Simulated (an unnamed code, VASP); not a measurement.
# MgSe in VASP and in the unnamed code

```
Se Mg
1.0
     0.00000    2.72550    2.72550
     2.72550    0.00000    2.72550
     2.72550    2.72550    0.00000
Se Mg
1 1
Direct
  0.50000 0.50000 0.50000
  0.00000 0.00000 0.00000
```

Alike in both runs: functional PBEsol; k mesh 8 × 8 × 8; occupations fermi-dirac, width 0.05 eV; no spin polarisation.

|  | VASP | unnamed code |
| --- | --- | --- |
| version | VASP 6.6.1 | unnamed code |
| potentials or method | VASP PAW PBE potentials, release 64 (Se, Mg), cutoff 600 eV | all-electron PAW datasets made for the crystal |
| task | single point | band structure |

The unnamed code gave:

* gap on the k mesh at the Fermi level (eV): 1.77
* least direct gap on the mesh (eV): 2.50
* pressure (GPa): -0.1

**Question.** Which values does VASP return?

**Answer.** gap on the k mesh at the Fermi level (eV): 1.76; least direct gap on the mesh (eV): 2.50; pressure (GPa): -0.1.

VASP's potentials were made for PBE, not for PBEsol. The unnamed code ran all-electron here, and VASP with PAW potentials.

Run times:

- unnamed code: 5.1 s of wall time on 1 thread of an Arm Neoverse V1, started by `dft run input.yaml --threads 1 --pin off --max-ram 3072MiB --backend cpu --events-out ev --progress --plain --runs-dir out`.

Each time is that of a single run on a host shared with other jobs, which can slow it. A run may also have computed things that aren't shown. The unnamed code was a development build. These times show the scale of the cost.
